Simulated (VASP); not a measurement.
CdSe: elastic constants with LDA

The system is CdSe.

```
CELL_PARAMETERS angstrom
0.00000 2.94468 2.94468
2.94468 0.00000 2.94468
2.94468 2.94468 0.00000
ATOMIC_POSITIONS crystal
Cd 0.00000 0.00000 0.00000
Se 0.75000 0.75000 0.75000
```

| Quantity | Value |
| --- | --- |
| Program | VASP 6.6.1 |
| Task | elastic constants |
| Functional | LDA |
| Potentials or basis | VASP PAW LDA potentials, release 64 (Cd, Se) |
| Cutoff | 600 eV |
| k mesh | 6 × 6 × 6 |
| Occupations | gaussian, width 0.01 eV |
| Spin | no spin polarisation |
| Dipole correction | no |
| Ions in elastic constants | relaxed |
| Further INCAR settings | ALGO = Normal; EDIFF = 1e-08; NBANDS = 16; IBRION = 6; POTIM = 0.015; NSW = 1; ISIF = 3 |

```yaml
Elastic_constants_C11_C12_C44: 88, 74, 20 GPa
Voigt_bulk_modulus: 79 GPa
Highest_phonon_frequency_at_Γ_LO-TO_splitting_left_out: 198 cm⁻¹
```

Phonon frequencies in cm⁻¹ (negative: imaginary):
| q point | frequencies |
| --- | --- |
| (0.000, 0.000, 0.000) | 0 0 0 198 198 198 |

Elastic tensor in Voigt notation (GPa, in the Cartesian axes of the cell as first typed):
```
88 74 74  0  0  0
74 88 74  0  0  0
74 74 88  0  0  0
 0  0  0 20  0  0
 0  0  0  0 20  0
 0  0  0  0  0 20
```

Clamped-ion elastic tensor (GPa):
```
88 74 74  0  0  0
74 88 74  0  0  0
74 74 88  0  0  0
 0  0  0 66  0  0
 0  0  0  0 66  0
 0  0  0  0  0 66
```

Wall time 4.5 min on 1 thread of Intel(R) Xeon(R) 6975P-C (Granite Rapids), with other jobs on the host, peak memory 0.26 GiB.

On the elastic constants: the cell is under a pressure of 4.6 GPa, the mean of the first three numbers on the first "in kB" line of OUTCAR. VASP's IBRION = 6 tables leave the pressure out of the nine constants of the upper-left block (C11, C12, …, C33). This is a convention, and it matters only for a stressed cell: the moduli and the test of stability need the slopes of stress against strain, which include it. So 4.6 GPa was added to those nine, and the others, such as C44, are unchanged. That makes C11 88 GPa in place of 83, and the Voigt bulk modulus 79 GPa in place of 74.

Caveat: the cell is under stress, which shifts elastic constants.
